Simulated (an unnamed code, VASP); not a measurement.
Two plane-wave programs on PtSe2

Contents of POSCAR:

```
PtSe2
1.0
    3.7270000000      0.0000000000      0.0000000000
   -1.8635000000      3.2276766799      0.0000000000
    0.0000000000      0.0000000000     28.9599999964
Se Pt
2 1
Direct
    0.6666666667      0.3333333333      0.3099784451
    0.3333333333      0.6666666667      0.4006569141
    0.0000000000      0.0000000000      0.3553176796
```

Contents of INCAR.step1:

```
PREC = Accurate ; ENCUT = 400
EDIFF = 1E-5 ; ISMEAR = 0
SIGMA = 0.01 ; LREAL = False
LASPH = True ; NELM = 120
ALGO = Normal ; ISIF = 2
LWAVE = True ; LDIPOL = True
IDIPOL = 3 ; DIPOL = 0.5 0.5 0.355
GGA = PE ; NBANDS = 18
GGA_COMPAT = False ; NELMDL = -8
```

INCAR.step2

```
PREC = Accurate ; ENCUT = 400
EDIFF = 1E-6 ; ISMEAR = 0
SIGMA = 0.01 ; LREAL = False
LASPH = True ; NELM = 120
ALGO = Normal ; ISIF = 2
LWAVE = False ; LCHARG = True
LDIPOL = True ; IDIPOL = 3
DIPOL = 0.5 0.5 0.355 ; GGA = PE
LHFCALC = True ; HFSCREEN = 0.2079
PRECFOCK = Normal ; LELF = True
LVHAR = True ; LVACPOTAV = True
ISTART = 1 ; NBANDS = 18
GGA_COMPAT = False
```

KPOINTS

```
regular mesh
0
Gamma
  8 8 1
```

Input for the unnamed code:

```yaml
crystal:
  lattice:
    - [3.727, 0.0, 0.0]
    - [-1.8635, 3.2276766799, 0.0]
    - [0.0, 0.0, 28.9599999964]
  atoms:
    - { symbol: Se, position: [0.6666666667, 0.3333333333, 0.3099784451] }
    - { symbol: Pt, position: [0.0, 0.0, 0.3553176796] }
    - { symbol: Se, position: [0.3333333333, 0.6666666667, 0.4006569141] }
  periodic: [true, true, false]
scf:
  occupations: { method: gaussian, width: 0.01 }
  n_extra_bands: 6
output:
  eigenvalues: true
  eigenstates:
    kpoints:
      - [0.0, 0.0, 0.0]
      - [0.1, 0.0, 0.0]
      - [0.2, 0.0, 0.0]
      - [0.225, 0.0, 0.0]
      - [0.25, 0.0, 0.0]
      - [0.275, 0.0, 0.0]
      - [0.3, 0.0, 0.0]
      - [0.4, 0.0, 0.0]
      - [0.5, 0.0, 0.0]
      - [0.05, 0.05, 0.0]
      - [0.083333, 0.083333, 0.0]
      - [0.116667, 0.116667, 0.0]
      - [0.166667, 0.166667, 0.0]
      - [0.333333, 0.333333, 0.0]
    top_band: c5
    e_range: [-2, 2.8]
kpoints:
  mp_grid: { grid: [8, 8, 1] }
hamiltonian:
  xc: hse06
```

Alike in both runs: task single point; functional HSE06; k mesh 8 × 8 × 1; occupations gaussian, width 0.01 eV; no spin polarisation.

```csv
,VASP,unnamed code
version,VASP 6.6.1,unnamed code
potentials or method,"VASP PAW PBE potentials, release 64 (Se, Pt)","scalar-relativistic, plane waves, PAW"
plane-wave cutoff (eV),400,420
valence electrons in the cell,22,50
```

|  | VASP | unnamed code | unnamed code less VASP |
| --- | --- | --- | --- |
| gap on the k mesh at the Fermi level (eV) | 1.95 | 1.96 | +0.017 |
| least direct gap on the mesh (eV) | 2.25 | 2.27 | +0.019 |

With one functional, cell and mesh, what is left measures potentials, basis and numerics. VASP's potentials hold 22 valence electrons a cell and the unnamed code's 50, so a difference there can come from the potentials and not from the codes.

Spin-orbit coupling is off throughout.

Run times:

|  | unnamed code | VASP |
| --- | --- | --- |
| wall time | 13 min | not given |
| run on | 4 threads | 1 core |
| processor | AMD EPYC 7R43 (Zen 3) | Intel Xeon 8259CL |
| launch command | `dft run input.yaml --threads 4 --pin off --max-ram 14336MiB --backend cpu --events-out ev --progress --plain --runs-dir out` | `mpirun -np 1 vasp_std > vasp.out` |

Each time is that of a single run on a host shared with other jobs, which can slow it. A time includes anything else that the run computed. The unnamed code was a development build.
